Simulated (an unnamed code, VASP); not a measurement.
## One calculation of MoS2, two programs

```
Mo S
1.0
     1.57647    0.91018    6.17643
    -1.57647    0.91018    6.17643
     0.00000   -1.82036    6.17643
Mo S
1 2
Direct
  0.00002 0.00002 0.00002
  0.75356 0.75356 0.75356
  0.57972 0.57972 0.57972
```

Change from the starting cell: strain +0.000 along x and y, +0.030 along z, atoms carried along.

Alike in both runs: task single point; functional PBE; dispersion D3(BJ); k mesh 12 × 12 × 12; occupations gaussian, width 0.05 eV; no spin polarisation.

|  | VASP | unnamed code |
| --- | --- | --- |
| version | VASP 6.6.1 | unnamed code |
| potentials or method | VASP PAW PBE potentials, release 64 (Mo_sv, S) | scalar-relativistic, plane waves, PAW |
| plane-wave cutoff (eV) | 520 | 420 |
| valence electrons in the cell | 26 | 26 |

VASP gave:

| Item | Value |
| --- | --- |
| gap on the k mesh at the Fermi level (eV) | 0.92 |
| least direct gap on the mesh (eV) | 1.84 |
| pressure (GPa) | -4.7 |
| traceless stress, the component that is largest in VASP (GPa) | -3.88 |
| rms of the force components (eV/Å) | 0.381 |

Estimate the unnamed code's values.

gap on the k mesh at the Fermi level (eV): 0.90; least direct gap on the mesh (eV): 1.84; pressure (GPa): -4.6; traceless stress, the component that is largest in VASP (GPa): -3.84; rms of the force components (eV/Å): 0.376.

Atom by atom the forces differ by 0.005 eV/Å (rms over components).

Run times:

|  | VASP | unnamed code |
| --- | --- | --- |
| wall time | not given | 16 s |
| run on | 1 core | 2 threads |
| processor | AMD EPYC 9R45 (Zen 5) | Intel Xeon at 2.5 GHz (Skylake/Cascade Lake) |
| launch command | `mpirun -np 1 vasp_std > vasp.out` | `dft run input.yaml --threads 2 --pin off --max-ram 5120MiB --backend cpu --events-out ev --progress --plain --runs-dir out` |

Each time is that of a single run on a shared host, so it is rough. A time includes anything else that the run computed. The unnamed code was a development build. These times show the scale of the cost.
